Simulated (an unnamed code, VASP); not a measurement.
Two plane-wave programs on AlAs

```
Al As
1.0
     0.00000    2.83731    2.83731
     2.83731    0.00000    2.83731
     2.83731    2.83731    0.00000
Al As
1 1
Direct
  0.00000 0.00000 0.00000
  0.25000 0.25000 0.25000
```

Alike in both runs: task single point; functional PBEsol; k mesh 10 × 10 × 10; no spin polarisation.

```csv
,VASP,unnamed code
version,VASP 6.6.1,unnamed code
potentials or method,"VASP PAW PBE potentials, release 64 (Al, As)","scalar-relativistic, plane waves, PAW"
plane-wave cutoff (eV),500,420
occupations,"gaussian, width 0.01 eV",fixed
valence electrons in the cell,8,18
```

VASP gave:

```
gap on the k mesh at the Fermi level (eV) : 1.33
least direct gap on the mesh (eV)         : 1.92
pressure (GPa)                            : 0.3
```

**Question.** What did the unnamed code give for the same quantities?

**Answer.** gap on the k mesh at the Fermi level (eV): 1.34; least direct gap on the mesh (eV): 1.91; pressure (GPa): 0.0.

VASP's potentials were made for PBE, not for PBEsol. VASP's potentials hold 8 valence electrons a cell and the unnamed code's 18, so a difference there can come from the potentials and not from the codes.

Time and hardware:

- unnamed code: 2.9 s of wall time on 4 threads of an AMD EPYC (Zen 3), started by `dft run input.yaml --threads 4 --pin off --max-ram 8192MiB --backend cpu --events-out ev --progress --plain --runs-dir out`.

Each run was timed once on a shared host, so it is rough. A time includes anything else that the run computed. The unnamed code was a development build. These times show the scale of the cost.
